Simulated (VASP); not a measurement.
# Ti2H3 (P4/mmm) in VASP: notebook

Runs on Ti2H3. Level: PBE. Tasks: single point.

All numbers are computed with VASP 6.6.1; they aren't measurements. Logs are shortened: lines on timing, memory, paths and dates and some standing lists are left out, and cuts for length are marked.

## (1) The cell of the first run

It takes space group P4/mmm (No. 123, tetragonal). Conventional cell: a = 3.816 Å, b = 3.816 Å, c = 3.455 Å, α = 90.00°, β = 90.00°, γ = 90.00°. Within 2.7 Å of Ti (site symmetry mmm) lie 8 H at 2.04 to 2.57 Å and 4 Ti at 2.70 Å. Within 1.5 Å of H (site symmetry 4mm) lie 2 H at 1.02 to 1.42 Å. H (site symmetry 4/mmm) has 2 H at 1.02 Å within 1.4 Å.

The cell was generated, and may not be a known phase.

## (2) Single point, PBE

File INCAR:

```
ALGO = Normal
EDIFF = 1E-6
ENCUT = 500
GGA = PE
GGA_COMPAT = False
ISIF = 2
ISMEAR = 0
LASPH = True
LCHARG = False
LREAL = False
LWAVE = False
NBANDS = 22
NELM = 120
PREC = Accurate
SIGMA = 0.1
```

File KPOINTS:

```
k-points
0
Gamma
  10 10 10
```

File POSCAR:

```
Ti2H3
1.0
    3.8159707351      0.0000000000      0.0000000000
    0.0000000000      3.8159707351      0.0000000000
    0.0000000000      0.0000000000      3.4552593535
Ti H
2 3
Direct
    0.0000000000      0.5000000000      0.5000000000
    0.5000000000      0.0000000000      0.5000000000
    0.0000000000      0.0000000000      0.2941451747
    0.0000000000      0.0000000000      0.7058548253
    0.0000000000      0.0000000000      0.0000000000
```

Potentials or basis: VASP PAW PBE potentials, release 64 (Ti_sv, H).

Run with:

```bash
cat potpaw_PBE.64/Ti_sv/POTCAR potpaw_PBE.64/H/POTCAR > POTCAR
mpirun -np 1 vasp_std > vasp.out
```

OUTCAR:

```text
EDIFF = 1E-6
   ENCUT = 500
   GGA = PE
   ISIF = 2
   ISMEAR = 0
   LASPH = True
   LREAL = False
   NELM = 120
   PREC = Accurate

 ion  position               nearest neighbor table
   1  0.000  0.500  0.500-   2 2.70   2 2.70   2 2.70   2 2.70
   2  0.500  0.000  0.500-   1 2.70   1 2.70   1 2.70   1 2.70
   3  0.000  0.000  0.294-
   4  0.000  0.000  0.706-
   5  0.000  0.000  0.000-

  LATTYP: Found a simple tetragonal cell.
 ALAT       =     3.8159707351
 C/A-ratio  =     0.9054732317

  Lattice vectors:

 A1 = (   3.8159707351,   0.0000000000,   0.0000000000)
 A2 = (   0.0000000000,   3.8159707351,   0.0000000000)
 A3 = (   0.0000000000,   0.0000000000,   3.4552593535)

Analysis of symmetry for initial positions (statically):
=====================================================================
 Subroutine PRICEL returns:
 Original cell was already a primitive cell.

 Routine SETGRP: Setting up the symmetry group for a
 simple tetragonal supercell.

 Subroutine GETGRP returns: Found 16 space group operations
 (whereof 16 operations were pure point group operations)
 out of a pool of 16 trial point group operations.

The static configuration has the point symmetry D_4h.

Analysis of symmetry for dynamics (positions and initial velocities):
=====================================================================
 Subroutine PRICEL returns:
 Original cell was already a primitive cell.

 Routine SETGRP: Setting up the symmetry group for a
 simple tetragonal supercell.

 Subroutine GETGRP returns: Found 16 space group operations
 (whereof 16 operations were pure point group operations)
 out of a pool of 16 trial point group operations.

The dynamic configuration has the point symmetry D_4h.

 Subroutine INISYM returns: Found 16 space group operations
 (whereof 16 operations are pure point group operations),
 and found     1 'primitive' translations

----------------------------------------------------------------------------------------

                                     Primitive cell

  volume of cell :      50.3142

  direct lattice vectors                    reciprocal lattice vectors
     3.815970735  0.000000000  0.000000000     0.262056517  0.000000000  0.000000000
     0.000000000  3.815970735  0.000000000     0.000000000  0.262056517  0.000000000
     0.000000000  0.000000000  3.455259353     0.000000000  0.000000000  0.289413875

  length of vectors
     3.815970735  3.815970735  3.455259353     0.262056517  0.262056517  0.289413875

  position of ions in fractional coordinates (direct lattice)
     0.000000000  0.500000000  0.500000000
     0.500000000  0.000000000  0.500000000
     0.000000000  0.000000000  0.294145175
     0.000000000  0.000000000  0.705854825
     0.000000000  0.000000000  0.000000000

  ion indices of the primitive-cell ions
   primitive index   ion index
                 1           1
                 2           2
                 3           3
                 4           4
                 5           5

----------------------------------------------------------------------------------------

 KPOINTS: k-points

Automatic generation of k-mesh.
 Grid dimensions read from file:
 generate k-points for:   10   10   10

 Generating k-lattice:

  Cartesian coordinates                     Fractional coordinates (reciprocal lattice)
     0.026205652  0.000000000  0.000000000     0.100000000  0.000000000  0.000000000
     0.000000000  0.026205652  0.000000000     0.000000000  0.100000000  0.000000000
     0.000000000  0.000000000  0.028941388     0.000000000  0.000000000  0.100000000

  Length of vectors
     0.026205652  0.026205652  0.028941388

  Shift w.r.t. Gamma in fractional coordinates (k-lattice)
     0.000000000  0.000000000  0.000000000

 Subroutine IBZKPT returns following result:
 ===========================================

 Found    126 irreducible k-points:

 Following reciprocal coordinates:
            Coordinates               Weight
  0.000000  0.000000  0.000000      1.000000
  0.100000  0.000000  0.000000      4.000000
  0.200000  0.000000  0.000000      4.000000
  0.300000  0.000000  0.000000      4.000000
  0.400000  0.000000  0.000000      4.000000
  0.500000  0.000000  0.000000      2.000000
[... 16 lines left out ...]
  0.100000  0.000000  0.100000      8.000000
  0.200000  0.000000  0.100000      8.000000
 [... further k-points ...]
   k-points           NKPTS =    126   k-points in BZ     NKDIM =    126   number of bands    NBANDS=     22
   number of dos      NEDOS =    301   number of ions     NIONS =      5
   total plane-waves  NPLWV =  21952
   dimension x,y,z NGX =    28 NGY =   28 NGZ =   28
   dimension x,y,z NGXF=    56 NGYF=   56 NGZF=   56
   ions per type =               2   3
   NGX,Y,Z   is equivalent  to a cutoff of  12.20, 12.20, 13.47 a.u.
   NGXF,Y,Z  is equivalent  to a cutoff of  24.40, 24.40, 26.94 a.u.
 SYSTEM =  unknown system
   PREC   = accura    normal or accurate (medium, high low for compatibility)
   ISTART =      0    job   : 0-new  1-cont  2-samecut
   ICHARG =      2    charge: 1-file 2-atom 10-const
   ISPIN  =      1    spin polarized calculation?
   LNONCOLLINEAR =      F non collinear calculations
   LSORBIT =      F    spin-orbit coupling
   LASPH  =      T    aspherical Exc in radial PAW
   ENCUT  =  500.0 eV  36.75 Ry    6.06 a.u.   6.96  6.96  6.30*2*pi/ulx,y,z
   NELM   =    120;   NELMIN=  2; NELMDL= -5     # of ELM steps
   EDIFF  = 0.1E-05   stopping-criterion for ELM
   LREAL  =      F    real-space projection
   EDIFFG = 0.1E-04   stopping-criterion for IOM
   NSW    =      0    number of steps for IOM
   IBRION =     -1    ionic relax: 0-MD 1-quasi-New 2-CG
   NFREE  =      0    steps in history (QN), initial steepest desc. (CG)
   ISIF   =      2    stress and relaxation
   ISYM   =      2    0-nonsym 1-usesym 2-fastsym
   POTIM  = 0.5000    time-step for ionic-motion
   TEBEG  =    0.0;   TEEND  =   0.0 temperature during run
   PSTRESS=    0.0 pullay stress
   NELECT =      27.0000    total number of electrons
   NUPDOWN=      -1.0000    fix difference up-down
   EMIN   =  10.00;   EMAX   =-10.00  energy-range for DOS
   EFERMI =   0.00;   METHOD = LEGACY
   ISMEAR =     0;   SIGMA  =   0.10  broadening in eV -4-tet -1-fermi 0-gaus
   EFERMI_NEDOS =   21; number of points for ismear=-14 and -15
   IALGO  =     38    algorithm
   IMIX   =      4    mixing-type and parameters
     AMIX     =   0.40;   BMIX     =  1.00
     AMIX_MAG =   1.60;   BMIX_MAG =  1.00
  volume/ion in A,a.u.               =      10.06        67.91
  Fermi-wavevector in a.u.,A,eV,Ry     =   1.330350  2.513997 24.080007  1.769831
  Thomas-Fermi vector in A             =   2.459443
   LORBIT       =      0    0 simple, 1 ext, 2 COOP (PROOUT), +10 PAW based schemes
   GGA     = PE    functional components
   LHFCALC =     F    Hartree Fock is set to
   AEXX    =    0.0000 exact exchange contribution
   IVDW    =     0    specifies the selected vdW correction
   LEPSILON=     F    determine dielectric tensor
   LRPA    =     F    only Hartree local field effects (RPA)
 non-spin polarized calculation
 Gauss-broadening in eV      SIGMA  =   0.10
  energy-cutoff  :      500.00
  volume of cell :       50.31
 maximum number of plane-waves:      1294
 NGX is ok and might be reduce to    28
   NGX = 13   NGY = 13   NGZ = 13

 number of electron      27.0000002 magnetization

 Free energy of the ion-electron system (eV)
  ---------------------------------------------------
  ext. energy  EPLUGINS =         0.00000000
  ---------------------------------------------------
  free energy    TOTEN  =       -22.81555331 eV

  energy without entropy =      -22.79300331  energy(sigma->0) =      -22.80427831

 E-fermi :   6.1439     XC(G=0): -10.4706

 val. band max:        6.1438901138   @ k =   0.4000   0.1000   0.5000
 cond. band min:       6.1465687594   @ k =   0.5000   0.2000   0.0000
 fundamental gap:      0.0026786455
 Fermi energy:         6.1439338180

 k-point     1 :       0.0000    0.0000    0.0000
  band No.  band energies     occupation
      1     -50.8095      2.00000
      2     -50.6164      2.00000
      3     -27.2700      2.00000
      4     -27.2700      2.00000
      5     -27.1733      2.00000
      6     -27.0162      2.00000
[... 14 lines left out ...]
     21       9.7880      0.00000
     22       9.7880      0.00000

 k-point     2 :       0.1000    0.0000    0.0000
  band No.  band energies     occupation
      1     -50.8047      2.00000
      2     -50.6211      2.00000
      3     -27.2602      2.00000
      4     -27.2565      2.00000
      5     -27.1693      2.00000
      6     -27.0199      2.00000
[... 14 lines left out ...]
     21       9.2978      0.00000
     22      10.0442      0.00000

 k-point     3 :       0.2000    0.0000    0.0000
  band No.  band energies     occupation
      1     -50.7908      2.00000
      2     -50.6346      2.00000
      3     -27.2313      2.00000
      4     -27.2178      2.00000
      5     -27.1576      2.00000
      6     -27.0305      2.00000
[... 14 lines left out ...]
     21       9.1695      0.00000
     22      10.1283      0.00000
[... 476 lines left out ...]
 k-point    23 :       0.1000    0.0000    0.1000
  band No.  band energies     occupation
      1     -50.8042      2.00000
      2     -50.6207      2.00000
      3     -27.2594      2.00000
      4     -27.2558      2.00000
      5     -27.1763      2.00000
      6     -27.0251      2.00000
[... 14 lines left out ...]
     21       9.4760      0.00000
     22      10.4270      0.00000

 k-point    24 :       0.2000    0.0000    0.1000
  band No.  band energies     occupation
      1     -50.7903      2.00000
      2     -50.6342      2.00000
      3     -27.2305      2.00000
      4     -27.2171      2.00000
      5     -27.1645      2.00000
      6     -27.0358      2.00000
[... 14 lines left out ...]
     21       9.2142      0.00000
     22      10.6729      0.00000

 [... further k-points ...]

------------------------ aborting loop because EDIFF is reached ----------------------------------------

  FORCE on cell =-STRESS in cart. coord.  units (eV):
  Direction    XX          YY          ZZ          XY          YZ          ZX
  --------------------------------------------------------------------------------------
  -------------------------------------------------------------------------------------
  Total       -0.0805872     -0.0805872     -0.0980115      0.0000000      0.0000000      0.0000000
  in kB       -2.5661714     -2.5661714     -3.1210240      0.0000000      0.0000000      0.0000000
  external PRESSURE =      -2.7511223 kB  Pullay stress =       0.0000000 kB

 VOLUME and BASIS-vectors are now :
 -----------------------------------------------------------------------------
  energy-cutoff  :      500.00
  volume of cell :       50.31
      direct lattice vectors                 reciprocal lattice vectors
     3.815970735  0.000000000  0.000000000     0.262056517  0.000000000  0.000000000
     0.000000000  3.815970735  0.000000000     0.000000000  0.262056517  0.000000000
     0.000000000  0.000000000  3.455259353     0.000000000  0.000000000  0.289413875

 POSITION                                       TOTAL-FORCE (eV/Angst)
 -----------------------------------------------------------------------------------
      0.00000      1.90799      1.72763         0.000000     -0.000000      0.000000
      1.90799      0.00000      1.72763         0.000000     -0.000000      0.000000
      0.00000      0.00000      1.01635         0.000000      0.000000     -0.013271
      0.00000      0.00000      2.43891         0.000000     -0.000000      0.013271
      0.00000      0.00000      0.00000         0.000000     -0.000000      0.000000
 -----------------------------------------------------------------------------------
    total drift:                                0.000000      0.000000      0.000000

  FREE ENERGIE OF THE ION-ELECTRON SYSTEM (eV)
  ---------------------------------------------------
  free  energy   TOTEN  =       -22.8155533071 eV

  energy  without entropy=      -22.7930033080  energy(sigma->0) =      -22.80427831
```

Wall time 76 s (1 thread of Intel Xeon 8481C, shared host); peak memory 0.24 GiB.

What came out:

```yaml
Free_energy: -22.8156 eV
Pressure: -0.3 GPa
Largest_force: 0.013 eV/Å
Band_gap_on_the_k_mesh: zero (an odd number of electrons rules out a gap without spin polarisation)
```

Forces in eV/Å, atoms in the order of the input:
```
Ti   0.000  0.000  0.000
Ti   0.000  0.000  0.000
H    0.000  0.000 -0.013
H    0.000  0.000  0.013
H    0.000  0.000  0.000
```

Levels at points of the mesh, in eV from the Fermi level:
| k point | band 11 | band 12 | band 13 | band 14 | band 15 | band 16 | band 17 | band 18 |
| --- | --- | --- | --- | --- | --- | --- | --- | --- |
| (0.00, 0.00, 0.00) | -2.06 | -1.34 | -0.70 | 0.47 | 0.47 | 0.77 | 2.27 | 2.51 |
| (0.50, 0.00, 0.00) | -2.34 | -1.31 | -0.13 | 0.10 | 0.43 | 0.91 | 1.17 | 1.18 |
| (0.50, 0.50, 0.00) | -2.22 | -2.22 | -0.36 | -0.36 | 0.12 | 0.15 | 1.50 | 1.50 |
| (0.00, 0.00, 0.50) | -2.18 | -1.21 | -0.90 | -0.90 | 1.94 | 2.06 | 2.11 | 2.11 |
| (0.50, 0.00, 0.50) | -1.50 | -0.55 | 0.08 | 0.50 | 0.70 | 0.87 | 1.07 | 1.86 |
| (0.50, 0.50, 0.50) | -1.75 | -1.26 | -1.26 | 1.58 | 1.58 | 2.13 | 2.19 | 2.19 |

Caveat: an odd number of electrons without spin polarisation forces a metal; a magnetic or distorted state may lie lower.

## (3) Single point, PBE

This run uses another cell than the first one, of 10.11 Å³/atom.

File INCAR:

```
SYSTEM = Ti2H3
  PREC = Accurate
  ENCUT = 500
  EDIFF = 1E-6
  ISMEAR = 0
  SIGMA = 0.1
  LREAL = .False.
  LASPH = .True.
  NELM = 120
  ALGO = Normal
  ISIF = 2
  LWAVE = .False.
  LCHARG = .True.
  GGA = PE
  LELF = .True.
  LVHAR = .True.
  NBANDS = 22
  GGA_COMPAT = .False.
```

File KPOINTS:

```
regular mesh
0
Gamma
  6 6 4
  0 0 0
```

File POSCAR:

```
Ti2H3
1.0
    3.8137286394      0.0000000000      0.0000000000
    0.0000000000      3.8137286394      0.0000000000
    0.0000000000      0.0000000000      3.4757978627
Ti H
2 3
Direct
    0.0000000000      0.5000000000      0.5000000000
    0.5000000000      0.0000000000      0.5000000000
    0.0000000000      0.0000000000      0.2930200210
    0.0000000000      0.0000000000      0.7069799790
    0.0000000000      0.0000000000      0.0000000000
```

Potentials or basis: VASP PAW PBE potentials, release 64 (Ti_sv, H).

Run with:

```bash
cat potpaw_PBE.64/Ti_sv/POTCAR potpaw_PBE.64/H/POTCAR > POTCAR
mpirun -np 1 vasp_std > vasp.out
```

Run time: 39 s. Hardware: 1 thread of Intel Xeon 8481C, shared host; peak memory 0.17 GiB.

It converged, with:

```yaml
Free_energy: -22.8097 eV
Pressure: -0.3 GPa
Largest_force: 0.005 eV/Å
Band_gap_on_the_k_mesh: zero (an odd number of electrons rules out a gap without spin polarisation)
```

Forces on the atoms (eV/Å):
```
Ti   0.000  0.000  0.000
Ti   0.000  0.000  0.000
H    0.000  0.000 -0.005
H    0.000  0.000  0.005
H    0.000  0.000  0.000
```

Levels at points of the mesh, in eV from the Fermi level:
```csv
k point,band 11,band 12,band 13,band 14,band 15,band 16
"(0.00, 0.00, 0.00)",-2.10,-1.35,-0.83,0.41,0.41,0.74
"(0.50, 0.00, 0.00)",-2.44,-1.35,-0.15,0.10,0.43,0.90
"(0.50, 0.50, 0.00)",-2.22,-2.22,-0.39,-0.39,0.08,0.12
"(0.00, 0.00, 0.50)",-2.19,-1.22,-0.93,-0.93,1.89,1.95
"(0.50, 0.00, 0.50)",-1.54,-0.58,0.05,0.49,0.68,0.84
"(0.50, 0.50, 0.50)",-1.78,-1.28,-1.28,1.58,1.58,2.06
```

Caveat: the k points lie up to 0.45 Å⁻¹ apart, too coarse for converged energies and pressures of a metal; an odd number of electrons without spin polarisation forces a metal; a magnetic or distorted state may lie lower.

## (4) Single point, PBE

This run uses another cell than the first one, of 10.13 Å³/atom.

File INCAR:

```
SYSTEM = Ti2H3
PREC = Accurate ; ENCUT = 500
EDIFF = 1E-6 ; ISMEAR = 0
SIGMA = 0.1 ; LREAL = .FALSE.
LASPH = .TRUE. ; NELM = 120
ALGO = Normal ; ISIF = 2
LWAVE = .FALSE. ; LCHARG = .FALSE.
GGA = PE ; NBANDS = 22
GGA_COMPAT = .FALSE.
```

File KPOINTS:

```
regular mesh
0
G
  4 4 6
  0 0 0
```

File POSCAR:

```
Ti2H3
1.0
    3.8032270699      0.0000000000      0.0000000000
    0.0000000000      3.8032270699      0.0000000000
    0.0000000000      0.0000000000      3.5021551280
Ti H
2 3
Direct
    0.0000000000      0.5000000000      0.5000000000
    0.5000000000      0.0000000000      0.5000000000
    0.0000000000      0.0000000000      0.2910578577
    0.0000000000      0.0000000000      0.7089421423
    0.0000000000      0.0000000000      0.0000000000
```

Run with:

```bash
cat potpaw_PBE.64/Ti_sv/POTCAR potpaw_PBE.64/H/POTCAR > POTCAR
mpirun -np 1 vasp_std > vasp.out
```

Wall time 33 s (1 thread of Intel Xeon 8481C, shared host); peak memory 0.16 GiB.

The run converged. Its results:

- Free energy: -22.8260 eV
- Pressure: -0.2 GPa
- Largest force: 0.012 eV/Å
- Band gap on the k mesh: zero (an odd number of electrons rules out a gap without spin polarisation)

Forces on the atoms (eV/Å):
```
Ti   0.000  0.000  0.000
Ti   0.000  0.000  0.000
H    0.000  0.000  0.012
H    0.000  0.000 -0.012
H    0.000  0.000  0.000
```

Stress tensor (GPa, compression positive):
```
-0.31  0.00  0.00
 0.00 -0.31  0.00
 0.00  0.00 -0.12
```

Levels at points of the mesh, in eV from the Fermi level:
```
           k point  band 10  band 11  band 12  band 13  band 14  band 15  band 16  band 17
(0.00, 0.00, 0.00)    -3.58    -2.11    -1.39    -0.95     0.41     0.41     0.84     2.20
(0.50, 0.00, 0.00)    -2.89    -2.53    -1.31    -0.13     0.10     0.42     0.92     1.10
(0.50, 0.50, 0.00)    -3.54    -2.18    -2.18    -0.35    -0.35     0.06     0.17     1.49
(0.00, 0.00, 0.50)    -9.07    -2.25    -1.27    -0.87    -0.87     1.91     1.96     2.14
(0.50, 0.00, 0.50)    -7.95    -1.49    -0.61     0.11     0.47     0.66     0.89     1.07
(0.50, 0.50, 0.50)    -6.73    -1.74    -1.30    -1.30     1.56     1.56     2.07     2.20
```

Caveat: the k points lie up to 0.41 Å⁻¹ apart, too coarse for converged energies and pressures of a metal; an odd number of electrons without spin polarisation forces a metal; a magnetic or distorted state may lie lower.

## (5) Summary

| cell | k mesh | gap on the mesh (eV) | pressure (GPa) | largest force (eV/Å) |
| --- | --- | --- | --- | --- |
| a = 3.816, b = 3.816, c = 3.455 Å, 5 atoms, atomic positions A | 10 × 10 × 10 | none | -0.3 | 0.01 |
| a = 3.814, b = 3.814, c = 3.476 Å, 5 atoms, atomic positions B | 6 × 6 × 4 | none | -0.3 | 0.01 |
| a = 3.803, b = 3.803, c = 3.502 Å, 5 atoms, atomic positions C | 4 × 4 × 6 | none | -0.2 | 0.01 |

Alike in all rows: task single point; level PBE; potentials or basis VASP PAW PBE potentials, release 64 (Ti_sv, H); no spin polarisation; cutoff (eV) 500; smearing gaussian 0.1 eV.

Caveats: some runs use coarse meshes; an odd number of electrons without spin polarisation forces a metal; a magnetic or distorted state may lie lower.

Absolute energies hang on the potentials; compare differences alone.

The gap in the log of VASP goes by the Fermi energy; the results here count the filled bands.